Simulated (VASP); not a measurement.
Hf2Si:

```
Hf Si
1.0
    -3.25584    3.26711    2.58180
     3.26967   -3.30366    2.64569
     3.22887    3.27669   -2.62815
Hf Si
4 2
Direct
  0.83758 0.64776 0.50120
  0.34445 0.83546 0.18105
  0.16116 0.34470 0.49634
  0.64501 0.15856 0.80486
  0.76100 0.76283 0.01355
  0.25702 0.25213 0.99144
```

Base run:

* Program: VASP 6.6.1
* Functional: PBEsol
* Potentials or basis: VASP PAW PBE potentials, release 64 (Hf_pv, Si)
* Cutoff: 520 eV
* k mesh: 6 × 6 × 4
* Occupations: gaussian, width 0.1 eV
* Spin: no spin polarisation

Its results: pressure -2.6 GPa; largest force 1.058 eV/Å.

Question: The run is repeated on the same cell with these changes: k mesh from 6 × 6 × 4 to 1 × 1 × 1; further incar settings from ALGO = Fast; EDIFF = 1e-06; NBANDS = 33 to ALGO = Normal; EDIFF = 1e-06; NBANDS = 33. What comes out?

Answer: Pressure -3.3 GPa; largest force 2.026 eV/Å.

Caveats: some runs use coarse meshes; the PAW data sets were made with another functional, which shifts forces and pressure a little.

Of two timed runs behind this (PBEsol single point; inputs of 6 atoms), the shorter needed 7.1 s of wall time and the longer 2.2 min, on one MPI rank of Intel Xeon 6975P-C (Granite Rapids). Launch command of the longer: `mpirun -np 1 vasp_std > vasp.out`. The hosts were shared with other jobs, which can slow a run.
